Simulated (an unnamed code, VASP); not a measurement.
# MnO2: VASP beside the unnamed code

File INCAR:

```
SYSTEM = MnO2
PREC = Accurate ; ENCUT = 600
EDIFF = 1E-6 ; ISMEAR = 0
SIGMA = 0.1 ; LREAL = .False.
LASPH = .True. ; NELM = 200
ALGO = Normal ; ISIF = 2
LWAVE = .False. ; LCHARG = .False.
ISPIN = 2 ; MAGMOM = 2.44 -2.44 0 0 0 0
LORBIT = 11 ; LMAXMIX = 4
GGA = PE ; NBANDS = 38
GGA_COMPAT = .False.
```

The input KPOINTS:

```
Automatic mesh
0
Gamma
  4 4 4
  0 0 0
```

File POSCAR:

```
MnO2
1.0
    4.3983000000      0.0000000000      0.0000000000
    0.0000000000      4.3983000000      0.0000000000
    0.0000000000      0.0000000000      2.8730000000
Mn O
2 4
Direct
    0.0000000000      0.0000000000      0.0000000000
    0.5000000000      0.5000000000      0.5000000000
    0.3051500000      0.3051500000      0.0000000000
    0.1948500000      0.8051500000      0.5000000000
    0.6948500000      0.6948500000      0.0000000000
    0.8051500000      0.1948500000      0.5000000000
```

Input for the unnamed code:

```yaml
crystal:
  lattice:
    - [4.3983, 0.0, 0.0]
    - [0.0, 4.3983, 0.0]
    - [0.0, 0.0, 2.873]
  atoms:
    - { symbol: Mn, position: [0.0, 0.0, 0.0], spin: 2.44 }
    - { symbol: Mn, position: [0.5, 0.5, 0.5], spin: -2.44 }
    - { symbol: O, position: [0.30515, 0.30515, 0.0] }
    - { symbol: O, position: [0.19485, 0.80515, 0.5] }
    - { symbol: O, position: [0.69485, 0.69485, 0.0] }
    - { symbol: O, position: [0.80515, 0.19485, 0.5] }
basis:
  ecutwfc: 420
kpoints:
  mp_grid: { grid: [4, 4, 4] }
hamiltonian:
  xc: pbe
  pseudopotentials: { kind: paw }
scf:
  occupations: { method: gaussian, width: 0.1 }
output:
  forces: true
  stress: true
  eigenvalues: true
  populations: true
magnetization:
  spin_polarized: true
```

Alike in both runs: task single point; functional PBE; k mesh 4 × 4 × 4; occupations gaussian, width 0.1 eV; collinear spin.

|  | VASP | unnamed code |
| --- | --- | --- |
| version | VASP 6.6.1 | unnamed code |
| potentials or method | VASP PAW PBE potentials, release 64 (Mn_pv, O) | scalar-relativistic, plane waves, PAW |
| plane-wave cutoff (eV) | 600 | 420 |
| valence electrons in the cell | 50 | 54 |

The unnamed code gave:

| Property | Result |
| --- | --- |
| gap on the k mesh at the Fermi level (eV) | none |
| pressure (GPa) | 2.8 |
| traceless stress, the component that is largest in VASP (GPa) | -0.65 |
| rms of the force components (eV/Å) | 0.058 |
| net moment per atom (μB) | 0.00 |
| size of the moment on the site where the two differ most (μB) | 2.22 |

Task: Estimate VASP's values.

Result: gap on the k mesh at the Fermi level (eV): none; pressure (GPa): 3.5; traceless stress, the component that is largest in VASP (GPa): -0.46; rms of the force components (eV/Å): 0.073; net moment per atom (μB): 0.00; size of the moment on the site where the two differ most (μB): 2.51.

Site moments also hang on the region over which each program counts them. Atom by atom the forces differ by 0.015 eV/Å (rms over components). A gap of «none» marks a metal or a gap that the smearing closes. With one functional, cell and mesh, what is left measures potentials, basis and numerics. VASP's potentials hold 50 valence electrons a cell and the unnamed code's 54, so a difference there can come from the potentials and not from the codes.

The k mesh is coarse, so the values compare programs but aren't converged.

Run times:

- unnamed code: 10 s of wall time on 1 thread of an Arm Neoverse V1, started by `dft run input.yaml --threads 1 --pin off --max-ram 3072MiB --backend cpu --events-out ev --progress --plain --runs-dir out`.

Each time is that of a single run on a host shared with other jobs, which can slow it. A run may also have computed things that aren't shown. The unnamed code was a development build.
